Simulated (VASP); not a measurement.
# H2CNO (P2_1/c) in VASP: single point with r2SCAN

Aim: the single point of H2CNO with r2SCAN.

Program: VASP 6.6.1. These are calculated values, not measurements. Logs are shortened: lines on timing, memory, paths and dates and some standing lists are left out, and cuts for length are marked.

**1. The cell of the first run**

Symmetry: P2_1/c, No. 14, monoclinic system. The conventional cell has a = 3.514 Å, b = 6.239 Å, c = 8.977 Å, α = 90.00°, β = 112.69°, γ = 90.00°. H (site symmetry 1) has 1 N at 1.04 Å within 1.4 Å. Within 1.5 Å of H (site symmetry 1) lie 1 C at 1.10 Å. Within 1.5 Å of C (site symmetry 1) lie 1 H at 1.10 Å and 1 O at 1.24 Å and 1 N at 1.33 Å. Within 1.4 Å of N (site symmetry 1) lie 1 H at 1.04 Å and 1 C at 1.33 Å and 1 N at 1.37 Å. O (site symmetry 1) has 1 C at 1.24 Å and 1 H at 1.75 Å within 1.8 Å.

**2. Single point, r2SCAN**

The input, POSCAR:

```
H2CNO
1.0
    3.5140769341      0.0000000000     -0.0130223301
    0.0000000000      6.2392046042      0.0000000000
   -3.4326149884      0.0000000000      8.2946491663
H C N O
8 4 4 4
Direct
    0.7103305255      0.8328797294      0.9007961904
    0.2896694745      0.3328797294      0.5992038096
    0.2896694745      0.1671202706      0.0992038096
    0.7103305255      0.6671202706      0.4007961904
    0.9823325933      0.6195742424      0.1267233013
    0.0176674067      0.1195742424      0.3732766987
    0.0176674067      0.3804257576      0.8732766987
    0.9823325933      0.8804257576      0.6267233013
    0.1105191080      0.7815356825      0.1375188447
    0.8894808920      0.2815356825      0.3624811553
    0.8894808920      0.2184643175      0.8624811553
    0.1105191080      0.7184643175      0.6375188447
    0.9361984646      0.8967226124      0.0033914731
    0.0638015354      0.3967226124      0.4966085269
    0.0638015354      0.1032773876      0.9966085269
    0.9361984646      0.6032773876      0.5033914731
    0.3873796067      0.8500603104      0.2615116072
    0.6126203933      0.3500603104      0.2384883928
    0.6126203933      0.1499396896      0.7384883928
    0.3873796067      0.6499396896      0.7615116072
```

The input, INCAR.step1:

```
PREC = Accurate
ENCUT = 910
ISMEAR = 0
SIGMA = 0.02
LREAL = Auto
LASPH = True
NELM = 120
NBANDS = 50
GGA = PE
ALGO = Normal
EDIFF = 1E-5
LWAVE = True
LCHARG = False
GGA_COMPAT = False
```

The input, INCAR.step2:

```
PREC = Accurate
ENCUT = 910
EDIFF = 1E-6
ISMEAR = 0
SIGMA = 0.02
LREAL = Auto
LASPH = True
NELM = 120
ALGO = Normal
ISIF = 2
LWAVE = False
LCHARG = False
METAGGA = R2SCAN
LMIXTAU = True
NBANDS = 50
ISTART = 1
GGA_COMPAT = False
```

The input, KPOINTS:

```
Automatic mesh
0
Gamma
  6 4 4
```

Potentials or basis: VASP PAW PBE potentials, release 64 (H_h, C_h, N_h, O_h).

Launch:

```bash
$ cat potpaw_PBE.64/H_h/POTCAR potpaw_PBE.64/C_h/POTCAR potpaw_PBE.64/N_h/POTCAR potpaw_PBE.64/O_h/POTCAR > POTCAR
$ cp INCAR.step1 INCAR
$ mpirun -np 1 vasp_std > vasp.out
$ cp INCAR.step2 INCAR
$ mpirun -np 1 vasp_std > vasp.out
```

OUTCAR:

```text
PREC = Accurate
   ENCUT = 910
   EDIFF = 1E-6
   ISMEAR = 0
   LREAL = Auto
   LASPH = True
   NELM = 120
   ISIF = 2
   METAGGA = R2SCAN
   ISTART = 1

 ion  position               nearest neighbor table
   1  0.710  0.833  0.901-  13 1.04
   2  0.290  0.333  0.599-  14 1.04
   3  0.290  0.167  0.099-  15 1.04
   4  0.710  0.667  0.401-  16 1.04
   5  0.982  0.620  0.127-   9 1.10
   6  0.018  0.120  0.373-  10 1.10
   7  0.018  0.380  0.873-  11 1.10
   8  0.982  0.880  0.627-  12 1.10
   9  0.111  0.782  0.138-   5 1.10  17 1.24  13 1.33
  10  0.889  0.282  0.362-   6 1.10  18 1.24  14 1.33
  11  0.889  0.218  0.862-   7 1.10  19 1.24  15 1.33
  12  0.111  0.718  0.638-   8 1.10  20 1.24  16 1.33
  13  0.936  0.897  0.003-   1 1.04   9 1.33  15 1.37
  14  0.064  0.397  0.497-   2 1.04  10 1.33  16 1.37
  15  0.064  0.103  0.997-   3 1.04  11 1.33  13 1.37
  16  0.936  0.603  0.503-   4 1.04  12 1.33  14 1.37
  17  0.387  0.850  0.262-   9 1.24
  18  0.613  0.350  0.238-  10 1.24
  19  0.613  0.150  0.738-  11 1.24
  20  0.387  0.650  0.762-  12 1.24

  LATTYP: Found a simple monoclinic cell.
 ALAT       =     3.5141010628
 B/A-ratio  =     1.7754767130
 C/A-ratio  =     2.3567983183
 COS(beta)  =    -0.0061303667

  Lattice vectors:

 A1 = (   3.5140769341,   0.0000000000,  -0.0130223301)
 A2 = (   0.0000000000,  -6.2392046042,   0.0000000000)
 A3 = (  -0.0814619457,   0.0000000000,  -8.2816268362)

Analysis of symmetry for initial positions (statically):
=====================================================================
 Subroutine PRICEL returns:
 Original cell was already a primitive cell.

 Routine SETGRP: Setting up the symmetry group for a
 simple monoclinic supercell.

 Subroutine GETGRP returns: Found  4 space group operations
 (whereof  2 operations were pure point group operations)
 out of a pool of  4 trial point group operations.

The static configuration has the point symmetry S_2 .
 The point group associated with its full space group is C_2h.

Analysis of symmetry for dynamics (positions and initial velocities):
=====================================================================
 Subroutine PRICEL returns:
 Original cell was already a primitive cell.

 Routine SETGRP: Setting up the symmetry group for a
 simple monoclinic supercell.

 Subroutine GETGRP returns: Found  4 space group operations
 (whereof  2 operations were pure point group operations)
 out of a pool of  4 trial point group operations.

The dynamic configuration has the point symmetry S_2 .
 The point group associated with its full space group is C_2h.

 Subroutine INISYM returns: Found  4 space group operations
 (whereof  2 operations are pure point group operations),
 and found     1 'primitive' translations

----------------------------------------------------------------------------------------

                                     Primitive cell

  volume of cell :     181.5817

  direct lattice vectors                    reciprocal lattice vectors
     3.514076934  0.000000000 -0.013022330     0.285006830  0.000000000  0.117945762
     0.000000000  6.239204604  0.000000000     0.000000000  0.160276840  0.000000000
    -3.432614988  0.000000000  8.294649166     0.000447451  0.000000000  0.120744821

  length of vectors
     3.514101063  6.239204604  8.976861949     0.308447882  0.160276840  0.120745650

  position of ions in fractional coordinates (direct lattice)
     0.710330525  0.832879729  0.900796190
     0.289669475  0.332879729  0.599203810
     0.289669475  0.167120271  0.099203810
     0.710330525  0.667120271  0.400796190
     0.982332593  0.619574242  0.126723301
     0.017667407  0.119574242  0.373276699
[... 12 lines left out ...]
     0.612620393  0.149939690  0.738488393
     0.387379607  0.649939690  0.761511607

  ion indices of the primitive-cell ions
   primitive index   ion index
                 1           1
                 2           2
                 3           3
                 4           4
                 5           5
                 6           6
[... 12 lines left out ...]
                19          19
                20          20

----------------------------------------------------------------------------------------

 KPOINTS: Automatic mesh

Automatic generation of k-mesh.
 Grid dimensions read from file:
 generate k-points for:    6    4    4

 Generating k-lattice:

  Cartesian coordinates                     Fractional coordinates (reciprocal lattice)
     0.047501138  0.000000000  0.019657627     0.166666667  0.000000000  0.000000000
     0.000000000  0.040069210  0.000000000     0.000000000  0.250000000  0.000000000
     0.000111863  0.000000000  0.030186205     0.000000000  0.000000000  0.250000000

  Length of vectors
     0.051407980  0.040069210  0.030186413

  Shift w.r.t. Gamma in fractional coordinates (k-lattice)
     0.000000000  0.000000000  0.000000000

 Subroutine IBZKPT returns following result:
 ===========================================

 Found     42 irreducible k-points:

 Following reciprocal coordinates:
            Coordinates               Weight
  0.000000  0.000000  0.000000      1.000000
  0.166667  0.000000  0.000000      2.000000
  0.333333  0.000000  0.000000      2.000000
  0.500000  0.000000  0.000000      1.000000
  0.000000  0.250000  0.000000      2.000000
  0.166667  0.250000  0.000000      4.000000
[... 16 lines left out ...]
 -0.333333  0.250000  0.250000      4.000000
 -0.166667  0.250000  0.250000      4.000000
 [... further k-points ...]
   k-points           NKPTS =     42   k-points in BZ     NKDIM =     42   number of bands    NBANDS=     50
   number of dos      NEDOS =    301   number of ions     NIONS =     20
   total plane-waves  NPLWV = 207360
   dimension x,y,z NGX =    36 NGY =   64 NGZ =   90
   dimension x,y,z NGXF=    72 NGYF=  128 NGZF=  180
   ions per type =               8   4   4   4
   NGX,Y,Z   is equivalent  to a cutoff of  17.03, 17.05, 16.67 a.u.
   NGXF,Y,Z  is equivalent  to a cutoff of  34.06, 34.11, 33.33 a.u.
 SYSTEM =  unknown system
   PREC   = accura    normal or accurate (medium, high low for compatibility)
   ISTART =      1    job   : 0-new  1-cont  2-samecut
   ICHARG =      0    charge: 1-file 2-atom 10-const
   ISPIN  =      1    spin polarized calculation?
   LNONCOLLINEAR =      F non collinear calculations
   LSORBIT =      F    spin-orbit coupling
   LASPH  =      T    aspherical Exc in radial PAW
   ENCUT  =  910.0 eV  66.88 Ry    8.18 a.u.   8.64 15.35 22.08*2*pi/ulx,y,z
   NELM   =    120;   NELMIN=  2; NELMDL=  0     # of ELM steps
   EDIFF  = 0.1E-05   stopping-criterion for ELM
   LREAL  =      T    real-space projection
   EDIFFG = 0.1E-04   stopping-criterion for IOM
   NSW    =      0    number of steps for IOM
   IBRION =     -1    ionic relax: 0-MD 1-quasi-New 2-CG
   NFREE  =      0    steps in history (QN), initial steepest desc. (CG)
   ISIF   =      2    stress and relaxation
   ISYM   =      2    0-nonsym 1-usesym 2-fastsym
   POTIM  = 0.5000    time-step for ionic-motion
   TEBEG  =    0.0;   TEEND  =   0.0 temperature during run
   PSTRESS=    0.0 pullay stress
   NELECT =      68.0000    total number of electrons
   NUPDOWN=      -1.0000    fix difference up-down
   EMIN   =  10.00;   EMAX   =-10.00  energy-range for DOS
   EFERMI =   0.00;   METHOD = LEGACY
   ISMEAR =     0;   SIGMA  =   0.02  broadening in eV -4-tet -1-fermi 0-gaus
   EFERMI_NEDOS =   21; number of points for ismear=-14 and -15
   IALGO  =     38    algorithm
   IMIX   =      4    mixing-type and parameters
     AMIX     =   0.40;   BMIX     =  1.00
     AMIX_MAG =   1.60;   BMIX_MAG =  1.00
  volume/ion in A,a.u.               =       9.08        61.27
  Fermi-wavevector in a.u.,A,eV,Ry     =   1.180014  2.229903 18.945200  1.392433
  Thomas-Fermi vector in A             =   2.316314
   LORBIT       =      0    0 simple, 1 ext, 2 COOP (PROOUT), +10 PAW based schemes
   METAGGA = R2SCAN    functional components
   LHFCALC =     F    Hartree Fock is set to
   AEXX    =    0.0000 exact exchange contribution
   IVDW    =     0    specifies the selected vdW correction
   LEPSILON=     F    determine dielectric tensor
   LRPA    =     F    only Hartree local field effects (RPA)
 non-spin polarized calculation
 Gauss-broadening in eV      SIGMA  =   0.02
  energy-cutoff  :      910.00
  volume of cell :      181.58
 maximum number of plane-waves:     11351
 NGX is ok and might be reduce to    36
   NGX = 17   NGY = 31   NGZ = 45

 number of electron      68.0000002 magnetization

 Free energy of the ion-electron system (eV)
  ---------------------------------------------------
  ext. energy  EPLUGINS =         0.00000000
  ---------------------------------------------------
  free energy    TOTEN  =      -137.04040435 eV

  energy without entropy =     -137.04040435  energy(sigma->0) =     -137.04040435

 E-fermi :   0.3165     XC(G=0):  -9.0563

 val. band max:        0.1545408197   @ k =   0.5000   0.0000   0.0000
 cond. band min:       4.0847433197   @ k =   0.5000   0.0000   0.0000
 fundamental gap:      3.9302025000
 Fermi energy:         0.3165032220

 k-point     1 :       0.0000    0.0000    0.0000
  band No.  band energies     occupation
      1     -22.8268      2.00000
      2     -22.5738      2.00000
      3     -21.7886      2.00000
      4     -21.7193      2.00000
      5     -20.5750      2.00000
      6     -20.3161      2.00000
[... 38 lines left out ...]
     45       9.6905      0.00000
     46      10.1948      0.00000

 k-point     2 :       0.1667    0.0000    0.0000
  band No.  band energies     occupation
      1     -22.7575      2.00000
      2     -22.6062      2.00000
      3     -21.7488      2.00000
      4     -21.7041      2.00000
      5     -20.5080      2.00000
      6     -20.3608      2.00000
[... 38 lines left out ...]
     45      10.1976      0.00000
     46      10.4860      0.00000

 k-point     3 :       0.3333    0.0000    0.0000
  band No.  band energies     occupation
      1     -22.6572      2.00000
      2     -22.6021      2.00000
      3     -21.6871      2.00000
      4     -21.6866      2.00000
      5     -20.4506      2.00000
      6     -20.3649      2.00000
[... 38 lines left out ...]
     45       9.8122      0.00000
     46      10.1239      0.00000

 k-point     4 :       0.5000    0.0000    0.0000
  band No.  band energies     occupation
      1     -22.6778      2.00000
      2     -22.5123      2.00000
      3     -21.6887      2.00000
      4     -21.6627      2.00000
      5     -20.4949      2.00000
      6     -20.2891      2.00000
[... 920 lines left out ...]
     45      10.0490      0.00000
     46      10.2282      0.00000

 k-point    23 :      -0.3333    0.2500    0.2500
  band No.  band energies     occupation
      1     -22.6583      2.00000
      2     -22.5945      2.00000
      3     -21.7020      2.00000
      4     -21.6812      2.00000
      5     -20.4359      2.00000
      6     -20.3764      2.00000
[... 38 lines left out ...]
     45       9.7076      0.00000
     46      10.2550      0.00000

 k-point    24 :      -0.1667    0.2500    0.2500
  band No.  band energies     occupation
      1     -22.7599      2.00000
      2     -22.5945      2.00000
      3     -21.7536      2.00000
      4     -21.7093      2.00000
      5     -20.5219      2.00000
      6     -20.3487      2.00000
[... 38 lines left out ...]
     45       9.6653      0.00000
     46      10.3978      0.00000

 [... further k-points ...]

 [bands above 46 left out]

------------------------ aborting loop because EDIFF is reached ----------------------------------------

  FORCE on cell =-STRESS in cart. coord.  units (eV):
  Direction    XX          YY          ZZ          XY          YZ          ZX
  --------------------------------------------------------------------------------------
  -------------------------------------------------------------------------------------
  Total       -0.4656670     -0.5491995     -0.4811222      0.0000000      0.0000000      0.0233210
  in kB       -4.1087915     -4.8458363     -4.2451589      0.0000000      0.0000000      0.2057716
  external PRESSURE =      -4.3999289 kB  Pullay stress =       0.0000000 kB

 VOLUME and BASIS-vectors are now :
 -----------------------------------------------------------------------------
  energy-cutoff  :      910.00
  volume of cell :      181.58
      direct lattice vectors                 reciprocal lattice vectors
     3.514076934  0.000000000 -0.013022330     0.285006830  0.000000000  0.117945762
     0.000000000  6.239204604  0.000000000     0.000000000  0.160276840  0.000000000
    -3.432614988  0.000000000  8.294649166     0.000447451  0.000000000  0.120744821

 POSITION                                       TOTAL-FORCE (eV/Angst)
 -----------------------------------------------------------------------------------
     -0.59593      5.19651      7.46254        -0.013447     -0.013984     -0.023559
     -1.03892      2.07690      4.96641         0.013447     -0.013984      0.023559
      0.67739      1.04270      0.81909         0.013447      0.013984      0.023559
      1.12038      4.16230      3.31521        -0.013447      0.013984     -0.023559
      3.01700      3.86565      1.03833        -0.002159     -0.005983     -0.001778
     -1.21923      0.74605      3.09597         0.002159     -0.005983      0.001778
[... 12 lines left out ...]
     -0.38215      0.93550      6.11752         0.008434      0.015381      0.010955
     -1.25269      4.05511      6.31143        -0.008434      0.015381     -0.010955
 -----------------------------------------------------------------------------------
    total drift:                                0.000000      0.000000     -0.000000

  FREE ENERGIE OF THE ION-ELECTRON SYSTEM (eV)
  ---------------------------------------------------
  free  energy   TOTEN  =      -137.0404043504 eV

  energy  without entropy=     -137.0404043504  energy(sigma->0) =     -137.04040435
```

Wall time 1.8 h (1 thread of AMD EPYC 7R43 (Zen 3), shared host); peak memory 0.82 GiB.

What came out:

```yaml
Free_energy: -137.0404 eV
Pressure: -0.4 GPa
Largest_force: 0.044 eV/Å
Band_gap_on_the_k_mesh: 3.93 eV
```

Forces in eV/Å, atoms in the order of the input:
```
H   -0.013 -0.014 -0.024
H    0.013 -0.014  0.024
H    0.013  0.014  0.024
H   -0.013  0.014 -0.024
H   -0.002 -0.006 -0.002
H    0.002 -0.006  0.002
H    0.002  0.006  0.002
H   -0.002  0.006 -0.002
C    0.014  0.030  0.005
C   -0.014  0.030 -0.005
C   -0.014 -0.030 -0.005
C    0.014 -0.030  0.005
N    0.017  0.023  0.034
N   -0.017  0.023 -0.034
N   -0.017 -0.023 -0.034
N    0.017 -0.023  0.034
O   -0.008 -0.015 -0.011
O    0.008 -0.015  0.011
O    0.008  0.015  0.011
O   -0.008  0.015 -0.011
```

Caveat: the PAW data sets were made with another functional, which shifts forces and pressure a little. A k mesh can miss the band edges.
